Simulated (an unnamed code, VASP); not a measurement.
**Two plane-wave programs on Sn2HO2**

```xyz
5
Lattice="3.8202 0.0000 0.0000 0.0000 3.8202 0.0000 0.0000 0.0000 19.4630" Properties=species:S:1:pos:R:3 pbc="T T T"
Sn    2.8651    0.9550    4.0000
Sn    0.9550    2.8651    6.3630
O     0.9550    0.9550    5.1815
O     2.8651    2.8651    5.1815
H     1.9101    4.7752    8.8630
```

Alike in both runs: task single point; functional PBE; dispersion D3(BJ); k mesh 7 × 7 × 1; occupations gaussian, width 0.05 eV; collinear spin.

```csv
,VASP,unnamed code
version,VASP 6.6.1,unnamed code
potentials or method,"VASP PAW PBE potentials, release 64 (Sn_d, O, H)","scalar-relativistic, plane waves, PAW"
plane-wave cutoff (eV),640,420
valence electrons in the cell,41,41
```

VASP gave:

* gap on the k mesh at the Fermi level (eV): 1.63
* least direct gap on the mesh (eV): 1.65
* rms of the force components (eV/Å): 0.066
* net moment per atom (μB): 0.20
* size of the moment on the site where the two differ most (μB): 0.36

Estimate the unnamed code's values.

gap on the k mesh at the Fermi level (eV): 1.65; least direct gap on the mesh (eV): 1.67; rms of the force components (eV/Å): 0.047; net moment per atom (μB): 0.20; size of the moment on the site where the two differ most (μB): 0.85.

Site moments also hang on the region over which each program counts them.

Cost of the runs:

|  | VASP | unnamed code |
| --- | --- | --- |
| wall time | not given | 36 s |
| run on | 4 cores (one MPI rank each) | 1 thread |
| processor | Intel Xeon Platinum 8175M (Skylake/Cascade Lake) | Arm Neoverse V1 |
| launch command | `mpirun -np 4 vasp_std > vasp.out` | `dft run input.yaml --threads 1 --pin off --max-ram 3072MiB --backend cpu --events-out ev --progress --plain --runs-dir out` |

Each time is that of a single run on a host shared with other jobs, which can slow it. A run may also have computed things that aren't shown. The unnamed code was a development build.
